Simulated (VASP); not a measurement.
**Rh: single point with PBE**

Rh, a wire with vacuum:

```
Rh
1.0
     6.86724    0.00000    0.00000
     0.00000    3.07112    0.00000
     0.00000    0.00000   16.00000
Rh
1
Direct
  0.00000 0.00000 0.50000
```

| Item | Value |
| --- | --- |
| Program | VASP 6.6.1 |
| Task | single point |
| Functional | PBE |
| Potentials or basis | VASP PAW PBE potentials, release 64 (Rh_pv) |
| Cutoff | 400 eV |
| k mesh | 6 × 12 × 1 |
| Occupations | fermi-dirac, width 0.08 eV |
| Spin | no spin polarisation |
| Dipole correction | yes |
| Further INCAR settings | ALGO = Normal; EDIFF = 1e-06; NBANDS = 14; NELMDL = -8 |

```json
{
 "Band gap on the k mesh": "zero (an odd number of electrons rules out a gap without spin polarisation)"
}
```

Levels at points of the mesh, in eV from the Fermi level:
| k point | band 3 | band 4 | band 5 | band 6 | band 7 | band 8 | band 9 | band 10 | band 11 | band 12 |
| --- | --- | --- | --- | --- | --- | --- | --- | --- | --- | --- |
| (0.00, 0.00, 0.00) | -44.55 | -2.02 | -0.35 | -0.34 | -0.19 | 0.16 | 0.16 | 3.11 | 3.79 | 4.62 |
| (0.50, 0.00, 0.00) | -44.55 | -2.02 | -0.35 | -0.34 | -0.09 | 0.16 | 0.16 | 2.85 | 3.33 | 5.28 |
| (0.00, 0.50, 0.00) | -44.54 | -1.07 | -1.07 | -0.10 | -0.09 | 0.11 | 3.52 | 4.59 | 6.87 | 7.50 |
| (0.50, 0.50, 0.00) | -44.54 | -1.07 | -1.07 | -0.10 | -0.09 | 0.12 | 3.59 | 4.72 | 6.60 | 7.07 |

It took 2.3 min on 1 thread of Intel Xeon 8481C, on a shared host, peak memory 0.34 GiB.
